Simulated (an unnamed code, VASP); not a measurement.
**Two plane-wave programs on NaIr**

```
Na Ir
1.0
     1.84696   -2.61200    0.00000
     1.84696    2.61200    0.00000
     0.00000    0.00000    5.22400
Na Ir
1 1
Direct
  0.00000 0.00000 0.00000
  0.50000 0.50000 0.50000
```

Alike in both runs: task single point; functional PBE; k mesh 6 × 6 × 4; occupations gaussian, width 0.1 eV; no spin polarisation.

|  | VASP | unnamed code |
| --- | --- | --- |
| version | VASP 6.6.1 | unnamed code |
| potentials or method | VASP PAW PBE potentials, release 64 (Na_pv, Ir) | scalar-relativistic, plane waves, PAW |
| plane-wave cutoff (eV) | 520 | 420 |
| valence electrons in the cell | 16 | 26 |

```csv
,VASP,unnamed code,unnamed code less VASP
gap on the k mesh at the Fermi level (eV),none,none,-
pressure (GPa),-15.5,-15.5,-0.06
"traceless stress, the component that is largest in VASP (GPa)",7.12,7.21,+0.094
```

A gap of «none» marks a metal or a gap that the smearing closes. VASP's potentials hold 16 valence electrons a cell and the unnamed code's 26, so a difference there can come from the potentials and not from the codes.

Neither program's run includes spin-orbit coupling.

How long it took:

- unnamed code: 1.5 s of wall time on 1 thread of an Arm Neoverse V2, started by `dft run input.yaml --threads 1 --pin off --max-ram 2048MiB --backend cpu --events-out ev --progress --plain --runs-dir out`.

Each time is that of a single run on a host shared with other jobs, which can slow it. A time includes anything else that the run computed. The unnamed code was a development build.
